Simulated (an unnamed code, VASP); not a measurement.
**Au: VASP beside the unnamed code**

INCAR

```
PREC = Accurate
ENCUT = 400
EDIFF = 1E-8
ISMEAR = -1
SIGMA = 0.03
LREAL = False
LASPH = True
NELM = 120
ALGO = Normal
ISIF = 2
LWAVE = False
LCHARG = False
GGA = PE
LEFG = True
NBANDS = 18
GGA_COMPAT = False
```

File KPOINTS:

```
regular mesh
0
Gamma
  14 14 8
```

File POSCAR:

```
Au
1.0
    2.8999984104      0.0000000000      0.0000000000
   -1.4499992052      2.5114722944      0.0000000000
    0.0000000000      0.0000000000      4.8312000000
Au
2
Direct
    0.3333333333      0.6666666667      0.7500000000
    0.6666666667      0.3333333333      0.2500000000
```

Input for the unnamed code:

```yaml
crystal:
  lattice:
    - [2.8999984104, 0.0, 0.0]
    - [-1.4499992052, 2.5114722944, 0.0]
    - [0.0, 0.0, 4.8312]
  atoms:
    - { symbol: Au, position: [0.3333333333, 0.6666666667, 0.75] }
    - { symbol: Au, position: [0.6666666667, 0.3333333333, 0.25] }
kpoints:
  mp_grid: { grid: [14, 14, 8] }
scf:
  occupations: { method: fermi_dirac, width: 0.03 }
hamiltonian:
  xc: pbe
  pseudopotentials: { kind: all_electron, datasets: crystal }
output:
  forces: true
  stress: true
  eigenvalues: true
  efg: { contact_densities: true }
```

Change from the starting cell: zz strain of -1 %, crystal datasets.

Alike in both runs: task electric field gradients; functional PBE; k mesh 14 × 14 × 8; occupations fermi-dirac, width 0.03 eV; no spin polarisation.

|  | VASP | unnamed code |
| --- | --- | --- |
| version | VASP 6.6.1 | unnamed code |
| potentials or method | VASP PAW PBE potentials, release 64 (Au), cutoff 400 eV | all-electron PAW with datasets made for the crystal, scalar-relativistic |

VASP gave:

- pressure (GPa): 3.2
- traceless stress, the component that is largest in VASP (GPa): -0.19
- size of Vzz on the site where it differs most (V/Å²): 17.8

**Question.** Which values does the unnamed code return?

**Answer.** Pressure (GPa): 3.4; traceless stress, the component that is largest in VASP (GPa): -0.17; size of Vzz on the site where it differs most (V/Å²): 11.5.

The unnamed code ran all-electron here, and VASP with PAW potentials.

Spin-orbit coupling is off throughout.

Time and hardware:

|  | VASP | unnamed code |
| --- | --- | --- |
| wall time | not given | 24 s |
| run on | 1 core | 1 thread |
| processor | Intel Xeon 8259CL | Intel Xeon Platinum 8175M (Skylake/Cascade Lake) |
| launch command | `mpirun -np 1 vasp_std > vasp.out` | `dft run input.yaml --threads 1 --pin off --max-ram 3072MiB --backend cpu --events-out ev --progress --plain --runs-dir out` |

Each run was timed once on a shared host, so it is rough. A time includes anything else that the run computed. The unnamed code was a development build. These times show the scale of the cost.
